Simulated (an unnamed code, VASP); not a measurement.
# Sc3Al: VASP beside the unnamed code

```
Sc Al
1.0
     4.33653    0.00000    0.00000
     0.00000    4.33653    0.00000
     0.00000    0.00000    4.33653
Sc Al
3 1
Cartesian
  2.1683 0.0000 2.1683
  0.0000 2.1683 2.1683
  2.1683 2.1683 0.0000
  0.0000 0.0000 0.0000
```

Alike in both runs: task single point; functional r2SCAN; k mesh 10 × 10 × 10; occupations gaussian, width 0.1 eV; no spin polarisation.

|  | VASP | unnamed code |
| --- | --- | --- |
| version | VASP 6.6.1 | unnamed code |
| potentials or method | VASP PAW PBE potentials, release 64 (Sc_sv, Al) | scalar-relativistic, plane waves, PAW |
| plane-wave cutoff (eV) | 520 | 500 |
| valence electrons in the cell | 36 | 36 |

```tsv
	VASP	unnamed code	unnamed code less VASP
gap on the k mesh at the Fermi level (eV)	none	none	-
pressure (GPa)	4.7	4.5	-0.22
```

VASP's potentials were made for PBE, not for r2SCAN. A gap of «none» marks a metal or a gap that the smearing closes.

Time and hardware:

|  | VASP | unnamed code |
| --- | --- | --- |
| wall time | not given | 30 s |
| run on | 1 core | 1 thread |
| processor | Intel Xeon 8259CL | AMD EPYC 7571 |
| launch command | `mpirun -np 1 vasp_std > vasp.out` | `dft run input.yaml --threads 1 --pin off --max-ram 2560MiB --backend cpu --events-out ev --progress --plain --runs-dir out` |

Each time is that of a single run on a shared host, so it is rough. A run may also have computed things that aren't shown. The unnamed code was a development build.
